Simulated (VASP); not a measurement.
A run of VASP 6.6.1 is set up as follows.

The input INCAR:

```
PREC     = Accurate       # precision mode
ENCUT    = 520            # plane-wave cutoff, eV
EDIFF    = 1E-6           # SCF threshold, eV
ISMEAR   = 0              # smearing method
SIGMA    = 0.05           # smearing width, eV
LREAL    = F              # projectors in reciprocal space
LASPH    = T              # aspherical terms in the spheres
NELM     = 60             # most SCF steps
ALGO     = Normal         # electronic algorithm
ISIF     = 2              # what is computed and relaxed
LWAVE    = F              # write WAVECAR
LCHARG   = F              # write CHGCAR
LDIPOL   = T            
IDIPOL   = 3            
DIPOL    = 0.5 0.5 0.500
GGA      = PE             # functional
IVDW     = 12             # dispersion correction
NBANDS   = 28             # bands
```

KPOINTS

```
regular mesh
0
Gamma
  9 9 1
```

Contents of POSCAR:

```
SnO
1.0
    3.8712032000      0.0000000000      0.0000000000
   -0.0012501600      3.8712030000      0.0000000000
    0.0000000000      0.0000000000     19.3277038194
Sn O
2 2
Direct
    0.7634530000      0.2365470000      0.4397832293
    0.2634530000      0.7365470000      0.5602167707
    0.2619440000      0.2380560000      0.5000000000
    0.7619440000      0.7380560000      0.5000000000
```

Potentials or basis: VASP PAW PBE potentials, release 64 (Sn_d, O).

The run is started by

```sh
$ cat potpaw_PBE.64/Sn_d/POTCAR potpaw_PBE.64/O/POTCAR > POTCAR
$ mpirun -np 1 vasp_std > vasp.out
```

**Question.** Estimate the largest force.

**Answer.** 0.114 eV/Å.

**Question.** Predict the dispersion energy per atom.

**Answer.** -0.134 eV.

Forces in eV/Å, atoms in the order of the input:
```
Sn  -0.018  0.018 -0.111
Sn  -0.018  0.018  0.111
O    0.018 -0.018  0.000
O    0.018 -0.018  0.000
```

Run time: the PBE+D3(BJ) single point behind this (4 atoms in its input) took 6.9 min on one MPI rank of Intel Xeon Platinum 8259CL (Skylake/Cascade Lake). The host was shared, so the time is rough.
